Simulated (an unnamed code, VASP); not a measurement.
SbS5: VASP beside the unnamed code

```xyz
6
Lattice="2.3872 -5.7781 0.0000 2.3872 5.7781 0.0000 0.0000 0.0000 4.0949" Properties=species:S:1:pos:R:3 pbc="T T T"
Sb    0.0000    0.0000    0.0000
S     2.3872    1.6022    0.0000
S     2.3872   -1.6022    0.0000
S     2.3872    0.0000    2.0475
S     2.3872   -3.1042    2.0475
S     2.3872    3.1042    2.0475
```

Change from the starting cell: species swapped into the HfPd5 type (Cmmm, No. 65).

Alike in both runs: task relaxation of cell and atoms; functional PBE; k mesh 8 × 8 × 10; occupations gaussian, width 0.1 eV; no spin polarisation.

|  | VASP | unnamed code |
| --- | --- | --- |
| version | VASP 6.6.1 | unnamed code |
| potentials or method | VASP PAW PBE potentials, release 64 (Sb, S) | scalar-relativistic, plane waves, PAW |
| plane-wave cutoff (eV) | 600 | 420 |
| valence electrons in the cell | 35 | 45 |

VASP gave:

| Item | Value |
| --- | --- |
| gap on the k mesh at the Fermi level, each at its own relaxed structure (eV) | none |
| relaxed volume (Å³/atom) | 19.18 |
| relaxed length of the cell vector where the two differ most in proportion (Å) | 4.032 |

**Question.** Estimate the unnamed code's values.

**Answer.** gap on the k mesh at the Fermi level, each at its own relaxed structure (eV): none; relaxed volume (Å³/atom): 19.22; relaxed length of the cell vector where the two differ most in proportion (Å): 4.034.

A gap of «none» marks a metal or a gap that the smearing closes. VASP's potentials hold 35 valence electrons a cell and the unnamed code's 45, so a difference there can come from the potentials and not from the codes.

Spin-orbit coupling is off throughout.

Cost of the runs:

|  | VASP | unnamed code |
| --- | --- | --- |
| wall time | not given | 6.6 min |
| run on | 1 core | 1 thread |
| processor | Intel Xeon 8259CL | AMD EPYC (Zen 3) |
| launch command | `mpirun -np 1 vasp_std > vasp.out` | `dft run input.yaml --threads 1 --pin off --max-ram 2560MiB --backend cpu --events-out ev --progress --plain --runs-dir out` |

Each run was timed once on a shared host, so it is rough. The unnamed code's time covers its whole relaxation, of 7 steps. The unnamed code was a development build.
